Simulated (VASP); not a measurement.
Here is a VASP 6.6.1 calculation.

File INCAR:

```
ALGO = Normal
EDIFF = 1E-6
ENCUT = 520
GGA = PE
ISIF = 2
ISMEAR = 0
LASPH = T
LCHARG = T
LELF = T
LREAL = F
LVHAR = T
LWAVE = F
NBANDS = 10
NELM = 100
PREC = Accurate
SIGMA = 0.1
```

KPOINTS

```
k-points
0
Gamma
  6 6 4
```

Contents of POSCAR:

```
Li
1.0
    1.5718491501     -2.5887382887      0.0000000000
    1.5718491501      2.5887382887      0.0000000000
    0.0000000000      0.0000000000      4.9764755028
Li
2
Direct
    0.8259461629      0.1740538371      0.7500000000
    0.1740538371      0.8259461629      0.2500000000
```

Potentials or basis: VASP PAW PBE potentials, release 64 (Li_sv).

Launch:

```console
$ cat potpaw_PBE.64/Li_sv/POTCAR > POTCAR
$ mpirun -np 1 vasp_std > vasp.out
```

Question: Predict the band gap on the k mesh.

Answer: Zero (bands 3 and 4 overlap by 4.56 eV).

Forces in eV/Å, atoms in the order of the input:
```
Li   0.000  0.003  0.000
Li   0.000 -0.003  0.000
```

Caveat: the k points lie up to 0.39 Å⁻¹ apart, too coarse for converged energies and pressures of a metal.

The PBE single point behind this (2 atoms in its input) took 6.8 s on one MPI rank of Intel Xeon Platinum 8559C (Emerald Rapids). The host was shared with other jobs.
